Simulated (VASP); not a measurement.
## ZnS: single point with PBE

Crystal: ZnS.

```
Zn S
1.0
     3.53785    0.00000    0.00000
    -1.76893    3.06387    0.00000
     0.00000    0.00000    5.80091
Zn S
2 2
Cartesian
  0.0000 2.0426 0.0303
  1.7689 1.0213 2.9307
  0.0000 2.0426 2.2031
  1.7689 1.0213 5.1035
```

```json
{
 "Program": "VASP 6.6.1",
 "Task": "single point",
 "Functional": "PBE",
 "Potentials or basis": "VASP PAW PBE potentials, release 64 (Zn, S)",
 "Cutoff": "500 eV",
 "k mesh": "12 × 12 × 4",
 "Occupations": "gaussian, width 0.05 eV",
 "Spin": "no spin polarisation",
 "Dipole correction": "no",
 "Further INCAR settings": "ALGO = Normal; EDIFF = 1e-06; NBANDS = 26"
}
```

| Quantity | Value |
| --- | --- |
| Pressure | 30.4 GPa |
| Largest force | 0.080 eV/Å |
| Band gap on the k mesh | 3.27 eV |

Forces on the atoms (eV/Å):
```
Zn   0.000  0.000  0.080
Zn   0.000  0.000  0.080
S    0.000  0.000 -0.080
S    0.000  0.000 -0.080
```

Stress tensor (GPa, compression positive):
```
30.15  0.00  0.00
 0.00 30.15  0.00
 0.00  0.00 30.79
```

Levels at points of the mesh, in eV from the valence-band top:
| k point | band 16 | band 17 | band 18 | band 19 | band 20 | band 21 |
| --- | --- | --- | --- | --- | --- | --- |
| (0.00, 0.00, 0.00) | -0.11 | 0.00 | 0.00 | 3.27 | 3.44 | 6.03 |
| (0.50, 0.00, 0.00) | -3.17 | -2.44 | -1.26 | 3.31 | 4.70 | 4.87 |
| (0.00, 0.00, 0.50) | -0.68 | -0.68 | -0.68 | 4.09 | 4.09 | 6.54 |
| (0.50, 0.00, 0.50) | -2.29 | -2.24 | -2.24 | 3.45 | 3.45 | 4.96 |

Run time: 110 s on 1 thread of Intel Xeon 8481C (shared host), peak memory 0.21 GiB.

Caveat: the cell stands under pressure. Expect the measured gap to be larger: semilocal functionals such as PBE lack the derivative discontinuity.
